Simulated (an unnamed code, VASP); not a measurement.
**One calculation of RbNbBr3, two programs**

```
CELL_PARAMETERS angstrom
3.78462 6.55515 0.00000
-3.78462 6.55515 0.00000
0.00000 0.00000 6.31937
ATOMIC_POSITIONS crystal
Nb 0.00000 0.00000 0.00000
Nb 0.00000 0.00000 0.50000
Rb 0.33330 0.33340 0.75000
Rb 0.66660 0.66670 0.25000
Br 0.16000 0.16000 0.25000
Br 0.84000 0.32000 0.75000
Br 0.68000 0.16000 0.25000
Br 0.84000 0.84000 0.75000
Br 0.16000 0.68000 0.25000
Br 0.32000 0.84000 0.75000
```

Alike in both runs: task single point; functional r2SCAN; k mesh 3 × 3 × 3; occupations fermi-dirac, width 0.0457 eV; no spin polarisation.

|  | VASP | unnamed code |
| --- | --- | --- |
| version | VASP 6.6.1 | unnamed code |
| potentials or method | VASP PAW PBE potentials, release 64 (Nb_sv, Rb_sv, Br) | PAW plane waves |
| plane-wave cutoff (eV) | 520 | 500 |
| valence electrons in the cell | 86 | 86 |

The unnamed code gave:

| Quantity | Value |
| --- | --- |
| gap on the k mesh at the Fermi level (eV) | none |
| pressure (GPa) | 1.4 |
| traceless stress, the component that is largest in VASP (GPa) | -2.47 |
| rms of the force components (eV/Å) | 0.487 |

What did VASP give for the same quantities?

gap on the k mesh at the Fermi level (eV): none; pressure (GPa): 1.4; traceless stress, the component that is largest in VASP (GPa): -2.48; rms of the force components (eV/Å): 0.483.

VASP's potentials were made for PBE, not for r2SCAN. Atom by atom the forces differ by 0.003 eV/Å (rms over components). A gap of «none» marks a metal or a gap that the smearing closes. The functional is the same, so the differences come from potentials, cutoffs and numerics. The unnamed code's warnings: structure snapped to symmetry.

Run times:

|  | VASP | unnamed code |
| --- | --- | --- |
| wall time | not given | 28 s |
| run on | 1 core | 1 thread |
| processor | Intel Xeon 6975P-C (Granite Rapids) | Arm Neoverse V1 |
| launch command | `mpirun -np 1 vasp_std > vasp.out` | `dft run input.yaml --threads 1 --pin off --max-ram 2560MiB --backend cpu --events-out ev --progress --plain --runs-dir out` |

Each run was timed once on a shared host, so it is rough. A run may also have computed things that aren't shown. The unnamed code was a development build. These times show the scale of the cost.
